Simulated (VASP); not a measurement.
Input of a VASP 6.6.1 run:

INCAR

```
SYSTEM = Cr
PREC = Accurate
ENCUT = 400
EDIFF = 1E-6
ISMEAR = 0
SIGMA = 0.1
LREAL = .FALSE.
LASPH = .TRUE.
NELM = 120
ALGO = Normal
ISIF = 2
LWAVE = .FALSE.
LCHARG = .FALSE.
LDIPOL = .TRUE.
IDIPOL = 3
DIPOL = 0.5 0.5 0.500
GGA = PE
NBANDS = 25
GGA_COMPAT = .FALSE.
NELMDL = -8
```

KPOINTS

```
Automatic mesh
0
G
  15 15 1
  0 0 0
```

POSCAR

```
Cr
1.0
    2.4662931327      0.0000000000      0.0000000000
   -0.8220977109      2.3252434647      0.0000000000
    0.0000000000      0.0000000000     19.0274398209
Cr
3
Direct
    0.5000000000      0.5000000000      0.3941675848
    0.0000000000      0.0000000000      0.5000000000
    0.5000000000      0.5000000000      0.6058324152
```

Potentials or basis: VASP PAW PBE potentials, release 64 (Cr_pv).

Command:

```bash
$ cat potpaw_PBE.64/Cr_pv/POTCAR > POTCAR
$ mpirun -np 1 vasp_std > vasp.out
```

(1) Estimate the band gap on the k mesh.

(2) Predict the largest force.

Answers

(1) zero (bands 18 and 19 overlap by 1.43 eV).

(2) 0.440 eV/Å.

Caveat: the run has no spin polarisation.

Cost: the PBE single point behind this (3 atoms in its input) needed 3.7 min on one MPI rank of Intel Xeon 8481C. The host was shared with other jobs, which can slow a run.
